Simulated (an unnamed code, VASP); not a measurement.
# Two plane-wave programs on Si16Ni16O

```xyz
33
Lattice="-5.1384 3.3971 5.5985 5.1384 -3.3971 5.5985 5.1384 3.3971 -5.5985" Properties=species:S:1:pos:R:3 pbc="T T T"
Si    4.2042    2.5543   -2.3450
Si    4.0681   -0.7489    3.5410
Si   -0.9099    2.5814    3.2735
Si    4.1437    2.6024    3.3012
Si    0.8807    0.8808    2.3117
Si    6.0508    1.2580    2.5425
Si    0.8835    4.2757    2.2842
Si    0.9482    0.8419    7.8563
Si    1.6185    2.5789   -0.5063
Si    1.6077   -0.8302    5.0956
Si   -3.4786    2.6366    5.1598
Si    1.6355    2.5901    5.1185
Si    3.4704    0.8678    0.4280
Si    8.5980    0.8335    0.4570
Si    3.3689    4.2123    0.4641
Si    3.4468    0.8927    6.0960
Ni    2.6347    4.2964   -1.7240
Ni    2.5570    0.9085    3.8571
Ni   -2.5565    4.2757    3.8146
Ni    2.5889    4.2656    3.8154
Ni    2.4658   -0.8199    1.7514
Ni    7.6954   -0.8524    1.7262
Ni    2.4803    2.5316    1.7343
Ni    2.5535   -0.8553    7.3033
Ni    5.1655    0.8767   -1.0765
Ni    5.1502   -2.5082    4.5126
Ni    0.0016    0.8271    4.4723
Ni    5.1871    1.0153    4.7229
Ni   -0.0741    2.5670    1.0319
Ni    5.0517    2.6416    1.0101
Ni   -0.0514    6.0184    1.0756
Ni   -0.1601    2.3114    6.3704
O     5.1795   -0.1594    2.3809
```

Alike in both runs: functional PBE; k mesh 3 × 2 × 3; occupations methfessel-paxton of order 1, width 0.1 eV; no spin polarisation.

The unnamed code relaxed the structure, and its values are those at the end. VASP's run is a single point on that final structure, the one shown.

|  | VASP | unnamed code |
| --- | --- | --- |
| version | VASP 6.6.1 | unnamed code |
| potentials or method | VASP PAW PBE potentials, release 64 (Si, Ni, O) | plane-wave PAW DFT |
| plane-wave cutoff (eV) | 520 | 420 |
| valence electrons in the cell | 230 | 358 |

```csv
,VASP,unnamed code,unnamed code less VASP
rms of the force components (eV/Å),0.011,0.006,-0.0051
```

VASP's potentials hold 230 valence electrons a cell and the unnamed code's 358, so a difference there can come from the potentials and not from the codes.

The k mesh is coarse, so the values compare programs but aren't converged.

How long it took:

- unnamed code: 56 s of wall time on 1 NVIDIA H100 GPU, with 2 threads of an AMD EPYC 7R13 (Zen 3).

Each time is that of a single run on a host shared with other jobs, which can slow it. The unnamed code's time covers its whole relaxation, of 16 steps. The unnamed code was a development build. These times show the scale of the cost.
